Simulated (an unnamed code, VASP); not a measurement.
## One calculation of LaScN2, two programs

The input POSCAR:

```
LaScN2
1.0
    3.5280190349      0.0000000000      0.0000000000
    0.0000000000      3.5280190349      0.0000000000
    0.0000000000      0.0000000000      4.9531178175
Sc N La
1 2 1
Direct
    0.0000000000      0.0000000000      0.0000000000
    0.0000000000      0.0000000000      0.5000000000
    0.5000000000      0.5000000000      0.0000000000
    0.5000000000      0.5000000000      0.5000000000
```

Contents of INCAR.step1:

```
SYSTEM = LaScN2
PREC     = Accurate       ! precision mode
ENCUT    = 520            ! plane-wave cutoff, eV
ISMEAR   = -1             ! smearing method
SIGMA    = 0.02           ! smearing width, eV
LREAL    = .FALSE.        ! projectors in reciprocal space
LASPH    = .TRUE.         ! aspherical terms in the spheres
NELM     = 100            ! most SCF steps
NBANDS   = 24             ! bands
GGA      = PE             ! functional
ALGO     = Normal         ! electronic algorithm
EDIFF    = 1E-4           ! SCF threshold, eV
LWAVE    = .TRUE.         ! write WAVECAR
LCHARG   = .FALSE.        ! write CHGCAR
```

INCAR.step2

```
SYSTEM = LaScN2
PREC     = Accurate       ! precision mode
ENCUT    = 520            ! plane-wave cutoff, eV
EDIFF    = 1E-6           ! SCF threshold, eV
ISMEAR   = -1             ! smearing method
SIGMA    = 0.02           ! smearing width, eV
LREAL    = .FALSE.        ! projectors in reciprocal space
LASPH    = .TRUE.         ! aspherical terms in the spheres
NELM     = 100            ! most SCF steps
ALGO     = Normal         ! electronic algorithm
ISIF     = 2              ! what is computed and relaxed
LWAVE    = .FALSE.        ! write WAVECAR
LCHARG   = .TRUE.         ! write CHGCAR
METAGGA  = R2SCAN         ! meta-GGA
LMIXTAU  = .TRUE.       
LELF     = .TRUE.         ! ELF
LVHAR    = .TRUE.       
NBANDS   = 24             ! bands
ISTART   = 1
```

The input KPOINTS:

```
Automatic mesh
0
G
  8 8 6
  0 0 0
```

Input for the unnamed code:

```yaml
crystal:
  lattice:
    - [3.5280190349, 0.0, 0.0]
    - [0.0, 3.5280190349, 0.0]
    - [0.0, 0.0, 4.9531178175]
  atoms:
    - { symbol: Sc, position: [0.0, 0.0, 0.0] }
    - { symbol: "N", position: [0.0, 0.0, 0.5] }
    - { symbol: La, position: [0.5, 0.5, 0.5] }
    - { symbol: "N", position: [0.5, 0.5, 0.0] }
kpoints:
  mp_grid: { grid: [8, 8, 6] }
  band_path:
    path:
      - [0.0, 0.0, 0.0]
      - [0.0, 0.5, 0.0]
      - [0.5, 0.5, 0.0]
      - [0.0, 0.0, 0.5]
      - [0.0, 0.5, 0.5]
      - [0.5, 0.5, 0.5]
      - [0.45, 0.5, 0.0]
      - [0.0, 0.0, 0.05]
    npoints: 1
hamiltonian:
  xc: r2scan
scf:
  occupations: { method: fermi_dirac, width: 0.02 }
  n_extra_bands: 5
output:
  forces: true
  stress: true
  eigenvalues: true
```

Alike in both runs: task single point; functional r2SCAN; k mesh 8 × 8 × 6; occupations fermi-dirac, width 0.02 eV; no spin polarisation.

|  | VASP | unnamed code |
| --- | --- | --- |
| version | VASP 6.6.1 | unnamed code |
| potentials or method | VASP PAW PBE potentials, release 64 (Sc_sv, N, La) | plane waves, PAW |
| plane-wave cutoff (eV) | 520 | 500 |
| valence electrons in the cell | 32 | 32 |

```csv
,VASP,unnamed code,unnamed code less VASP
pressure (GPa),0.0,0.1,+0.05
```

VASP's potentials were made for PBE, not for r2SCAN. With one functional, cell and mesh, what is left measures potentials, basis and numerics.

Spin-orbit coupling is off throughout.

Time and hardware:

|  | unnamed code | VASP |
| --- | --- | --- |
| wall time | 8.2 s | not given |
| run on | 2 threads | 1 core |
| processor | Arm Neoverse V2 | Intel Xeon Platinum 8488C (Sapphire Rapids) |
| launch command | `dft run input.yaml --threads 2 --pin off --max-ram 2764MiB --backend cpu --events-out ev --progress --plain --runs-dir out` | `mpirun -np 1 vasp_std > vasp.out` |

Each run was timed once on a shared host, so it is rough. A run may also have computed things that aren't shown. The unnamed code was a development build.
